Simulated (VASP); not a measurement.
# Zr (P6_3/mmc) in VASP: single point with PBE

Aim: the single point of Zr with PBE.

All numbers are computed with VASP 6.6.1; they aren't measurements. Logs are shortened: lines on timing, memory, paths and dates and some standing lists are left out, and cuts for length are marked.

## (1) The cell of the first run

It takes space group P6_3/mmc (No. 194, hexagonal). Conventional cell: a = 3.232 Å, b = 3.232 Å, c = 5.171 Å, α = 90.00°, β = 90.00°, γ = 120.00°. Zr (site symmetry -6m2) has 12 Zr at 3.19 to 3.23 Å within 4.2 Å.

## (2) Single point, PBE

INCAR reads:

```
SYSTEM = Zr
PREC     = Accurate       ! precision mode
ENCUT    = 500            ! plane-wave cutoff, eV
EDIFF    = 1E-6           ! SCF threshold, eV
ISMEAR   = 0              ! smearing method
SIGMA    = 0.1            ! smearing width, eV
LREAL    = .FALSE.        ! projectors in reciprocal space
LASPH    = .TRUE.         ! aspherical terms in the spheres
NELM     = 120            ! most SCF steps
ALGO     = Normal         ! electronic algorithm
ISIF     = 2              ! what is computed and relaxed
LWAVE    = .FALSE.        ! write WAVECAR
LCHARG   = .FALSE.        ! write CHGCAR
GGA      = PE             ! functional
NBANDS   = 19             ! bands
GGA_COMPAT= .FALSE.
```

KPOINTS reads:

```
regular mesh
0
G
  15 15 8
  0 0 0
```

POSCAR reads:

```
Zr
1.0
    3.2324343137      0.0000000000      0.0000000000
   -1.6162171568      2.7993702317      0.0000000000
    0.0000000000      0.0000000000      5.1707605876
Zr
2
Direct
    0.3333333333      0.6666666667      0.2500000000
    0.6666666667      0.3333333333      0.7500000000
```

Potentials or basis: VASP PAW PBE potentials, release 64 (Zr_sv).

Run with:

```
$ cat potpaw_PBE.64/Zr_sv/POTCAR > POTCAR
$ mpirun -np 1 vasp_std > vasp.out
```

OUTCAR:

```text
SYSTEM = Zr
   PREC = Accurate
   ENCUT = 500
   EDIFF = 1E-6
   ISMEAR = 0
   LREAL = .FALSE.
   LASPH = .TRUE.
   NELM = 120
   ISIF = 2
   GGA = PE

 ion  position               nearest neighbor table
   1  0.333  0.667  0.250-   2 3.19   2 3.19   2 3.19   2 3.19   2 3.19   2 3.19
   2  0.667  0.333  0.750-   1 3.19   1 3.19   1 3.19   1 3.19   1 3.19   1 3.19

  LATTYP: Found a hexagonal cell.
 ALAT       =     3.2324343137
 C/A-ratio  =     1.5996490836

  Lattice vectors:

 A1 = (   3.2324343137,   0.0000000000,   0.0000000000)
 A2 = (  -1.6162171568,   2.7993702317,   0.0000000000)
 A3 = (   0.0000000000,   0.0000000000,   5.1707605876)

Analysis of symmetry for initial positions (statically):
=====================================================================
 Subroutine PRICEL returns:
 Original cell was already a primitive cell.

 Routine SETGRP: Setting up the symmetry group for a
 hexagonal supercell.

 Subroutine GETGRP returns: Found 24 space group operations
 (whereof 12 operations were pure point group operations)
 out of a pool of 24 trial point group operations.

The static configuration has the point symmetry D_3d.
 The point group associated with its full space group is D_6h.

Analysis of symmetry for dynamics (positions and initial velocities):
=====================================================================
 Subroutine PRICEL returns:
 Original cell was already a primitive cell.

 Routine SETGRP: Setting up the symmetry group for a
 hexagonal supercell.

 Subroutine GETGRP returns: Found 24 space group operations
 (whereof 12 operations were pure point group operations)
 out of a pool of 24 trial point group operations.

The dynamic configuration has the point symmetry D_3d.
 The point group associated with its full space group is D_6h.

 Subroutine INISYM returns: Found 24 space group operations
 (whereof 12 operations are pure point group operations),
 and found     1 'primitive' translations

----------------------------------------------------------------------------------------

                                     Primitive cell

  volume of cell :      46.7891

  direct lattice vectors                    reciprocal lattice vectors
     3.232434314  0.000000000  0.000000000     0.309364368  0.178611601  0.000000000
    -1.616217157  2.799370232  0.000000000     0.000000000  0.357223203  0.000000000
     0.000000000  0.000000000  5.170760588     0.000000000  0.000000000  0.193395146

  length of vectors
     3.232434314  3.232434314  5.170760588     0.357223203  0.357223203  0.193395146

  position of ions in fractional coordinates (direct lattice)
     0.333333333  0.666666667  0.250000000
     0.666666667  0.333333333  0.750000000

  ion indices of the primitive-cell ions
   primitive index   ion index
                 1           1
                 2           2

----------------------------------------------------------------------------------------

 KPOINTS: regular mesh

Automatic generation of k-mesh.
 Grid dimensions read from file:
 generate k-points for:   15   15    8

 Generating k-lattice:

  Cartesian coordinates                     Fractional coordinates (reciprocal lattice)
     0.020624291  0.011907440  0.000000000     0.066666667  0.000000000  0.000000000
     0.000000000  0.023814880  0.000000000     0.000000000  0.066666667  0.000000000
     0.000000000  0.000000000  0.024174393     0.000000000  0.000000000  0.125000000

  Length of vectors
     0.023814880  0.023814880  0.024174393

  Shift w.r.t. Gamma in fractional coordinates (k-lattice)
     0.000000000  0.000000000  0.000000000

 Subroutine IBZKPT returns following result:
 ===========================================

 Found    135 irreducible k-points:

 Following reciprocal coordinates:
            Coordinates               Weight
  0.000000  0.000000  0.000000      1.000000
  0.066667  0.000000  0.000000      6.000000
  0.133333  0.000000  0.000000      6.000000
  0.200000  0.000000  0.000000      6.000000
  0.266667  0.000000  0.000000      6.000000
  0.333333  0.000000  0.000000      6.000000
[... 16 lines left out ...]
  0.333333  0.200000  0.000000     12.000000
  0.400000  0.200000  0.000000      6.000000
 [... further k-points ...]
   k-points           NKPTS =    135   k-points in BZ     NKDIM =    135   number of bands    NBANDS=     19
   number of dos      NEDOS =    301   number of ions     NIONS =      2
   total plane-waves  NPLWV =  23040
   dimension x,y,z NGX =    24 NGY =   24 NGZ =   40
   dimension x,y,z NGXF=    48 NGYF=   48 NGZF=   80
   ions per type =               2
   NGX,Y,Z   is equivalent  to a cutoff of  12.34, 12.34, 12.86 a.u.
   NGXF,Y,Z  is equivalent  to a cutoff of  24.69, 24.69, 25.72 a.u.
 SYSTEM =  Zr
   PREC   = accura    normal or accurate (medium, high low for compatibility)
   ISTART =      0    job   : 0-new  1-cont  2-samecut
   ICHARG =      2    charge: 1-file 2-atom 10-const
   ISPIN  =      1    spin polarized calculation?
   LNONCOLLINEAR =      F non collinear calculations
   LSORBIT =      F    spin-orbit coupling
   LASPH  =      T    aspherical Exc in radial PAW
   ENCUT  =  500.0 eV  36.75 Ry    6.06 a.u.   5.89  5.89  9.43*2*pi/ulx,y,z
   NELM   =    120;   NELMIN=  2; NELMDL= -5     # of ELM steps
   EDIFF  = 0.1E-05   stopping-criterion for ELM
   LREAL  =      F    real-space projection
   EDIFFG = 0.1E-04   stopping-criterion for IOM
   NSW    =      0    number of steps for IOM
   IBRION =     -1    ionic relax: 0-MD 1-quasi-New 2-CG
   NFREE  =      0    steps in history (QN), initial steepest desc. (CG)
   ISIF   =      2    stress and relaxation
   ISYM   =      2    0-nonsym 1-usesym 2-fastsym
   POTIM  = 0.5000    time-step for ionic-motion
   TEBEG  =    0.0;   TEEND  =   0.0 temperature during run
   PSTRESS=    0.0 pullay stress
   NELECT =      24.0000    total number of electrons
   NUPDOWN=      -1.0000    fix difference up-down
   EMIN   =  10.00;   EMAX   =-10.00  energy-range for DOS
   EFERMI =   0.00;   METHOD = LEGACY
   ISMEAR =     0;   SIGMA  =   0.10  broadening in eV -4-tet -1-fermi 0-gaus
   EFERMI_NEDOS =   21; number of points for ismear=-14 and -15
   IALGO  =     38    algorithm
   IMIX   =      4    mixing-type and parameters
     AMIX     =   0.40;   BMIX     =  1.00
     AMIX_MAG =   1.60;   BMIX_MAG =  1.00
  volume/ion in A,a.u.               =      23.39       157.87
  Fermi-wavevector in a.u.,A,eV,Ry     =   1.310480  2.476448 23.366074  1.717358
  Thomas-Fermi vector in A             =   2.441007
   LORBIT       =      0    0 simple, 1 ext, 2 COOP (PROOUT), +10 PAW based schemes
   GGA     = PE    functional components
   LHFCALC =     F    Hartree Fock is set to
   AEXX    =    0.0000 exact exchange contribution
   IVDW    =     0    specifies the selected vdW correction
   LEPSILON=     F    determine dielectric tensor
   LRPA    =     F    only Hartree local field effects (RPA)
 non-spin polarized calculation
 Gauss-broadening in eV      SIGMA  =   0.10
  energy-cutoff  :      500.00
  volume of cell :       46.79
 maximum number of plane-waves:      1204
 NGX is ok and might be reduce to    24

 number of electron      24.0000001 magnetization

 Free energy of the ion-electron system (eV)
  ---------------------------------------------------
  ext. energy  EPLUGINS =         0.00000000
  ---------------------------------------------------
  free energy    TOTEN  =       -17.04611760 eV

  energy without entropy =      -17.03620163  energy(sigma->0) =      -17.04115961

 E-fermi :   8.9603     XC(G=0): -11.0599

 val. band max:        8.9579493012   @ k =   0.1333   0.0000   0.1250
 cond. band min:       8.9620052742   @ k =   0.2667   0.2000   0.5000
 fundamental gap:      0.0040559731
 Fermi energy:         8.9602670381

 k-point     1 :       0.0000    0.0000    0.0000
  band No.  band energies     occupation
      1     -39.9061      2.00000
      2     -39.7573      2.00000
      3     -18.4175      2.00000
      4     -17.5586      2.00000
      5     -17.5586      2.00000
      6     -17.4354      2.00000
[... 11 lines left out ...]
     18      11.0978      0.00000
     19      13.3540      0.00000

 k-point     2 :       0.0667    0.0000    0.0000
  band No.  band energies     occupation
      1     -39.9011      2.00000
      2     -39.7551      2.00000
      3     -18.4041      2.00000
      4     -17.5887      2.00000
      5     -17.5684      2.00000
      6     -17.4536      2.00000
[... 11 lines left out ...]
     18      10.9875      0.00000
     19      13.4351      0.00000

 k-point     3 :       0.1333    0.0000    0.0000
  band No.  band energies     occupation
      1     -39.8868      2.00000
      2     -39.7492      2.00000
      3     -18.3651      2.00000
      4     -17.6737      2.00000
      5     -17.5956      2.00000
      6     -17.5405      2.00000
[... 11 lines left out ...]
     18      10.9159      0.00000
     19      13.6210      0.00000

 k-point     4 :       0.2000    0.0000    0.0000
  band No.  band energies     occupation
      1     -39.8650      2.00000
      2     -39.7410      2.00000
      3     -18.3039      2.00000
      4     -17.7989      2.00000
      5     -17.6645      2.00000
      6     -17.6341      2.00000
[... 407 lines left out ...]
     18      13.7735      0.00000
     19      14.4217      0.00000

 k-point    23 :       0.3333    0.2000    0.0000
  band No.  band energies     occupation
      1     -39.7647      2.00000
      2     -39.7246      2.00000
      3     -18.1558      2.00000
      4     -18.0208      2.00000
      5     -17.9623      2.00000
      6     -17.8611      2.00000
[... 11 lines left out ...]
     18      13.7519      0.00000
     19      15.1056      0.00000

 k-point    24 :       0.4000    0.2000    0.0000
  band No.  band energies     occupation
      1     -39.7568      2.00000
      2     -39.7266      2.00000
      3     -18.1769      2.00000
      4     -18.0156      2.00000
      5     -17.9263      2.00000
      6     -17.8914      2.00000
[... 11 lines left out ...]
     18      13.7437      0.00000
     19      15.3134      0.00000

 [... further k-points ...]

------------------------ aborting loop because EDIFF is reached ----------------------------------------

  FORCE on cell =-STRESS in cart. coord.  units (eV):
  Direction    XX          YY          ZZ          XY          YZ          ZX
  --------------------------------------------------------------------------------------
  -------------------------------------------------------------------------------------
  Total       -0.0031718     -0.0031718      0.0010288     -0.0000000      0.0000000      0.0000000
  in kB       -0.1086120     -0.1086120      0.0352300     -0.0000000      0.0000000      0.0000000
  external PRESSURE =      -0.0606646 kB  Pullay stress =       0.0000000 kB

 VOLUME and BASIS-vectors are now :
 -----------------------------------------------------------------------------
  energy-cutoff  :      500.00
  volume of cell :       46.79
      direct lattice vectors                 reciprocal lattice vectors
     3.232434314  0.000000000  0.000000000     0.309364368  0.178611601  0.000000000
    -1.616217157  2.799370232  0.000000000     0.000000000  0.357223203  0.000000000
     0.000000000  0.000000000  5.170760588     0.000000000  0.000000000  0.193395146

 POSITION                                       TOTAL-FORCE (eV/Angst)
 -----------------------------------------------------------------------------------
     -0.00000      1.86625      1.29269         0.000000      0.000000      0.000000
      1.61622      0.93312      3.87807        -0.000000     -0.000000      0.000000
 -----------------------------------------------------------------------------------
    total drift:                                0.000000     -0.000000      0.000000

  FREE ENERGIE OF THE ION-ELECTRON SYSTEM (eV)
  ---------------------------------------------------
  free  energy   TOTEN  =       -17.0461175974 eV

  energy  without entropy=      -17.0362016302  energy(sigma->0) =      -17.04115961
```

Run time: 70 s. Hardware: 1 thread of Intel Xeon (Emerald Rapids), shared host; peak memory 0.22 GiB.

What came out:

```yaml
Free_energy: -17.0461 eV
Pressure: 0.0 GPa
Band_gap_on_the_k_mesh: zero (bands 12 and 13 overlap by 1.18 eV)
```

Levels at points of the mesh, in eV from the Fermi level:
```csv
k point,band 8,band 9,band 10,band 11,band 12,band 13,band 14,band 15,band 16,band 17
"(0.00, 0.00, 0.00)",-26.38,-5.67,-3.04,0.85,0.85,0.95,1.10,1.53,1.53,2.14
"(0.00, 0.00, 0.50)",-26.45,-3.98,-3.98,0.00,0.00,0.76,0.76,0.76,0.76,3.90
```
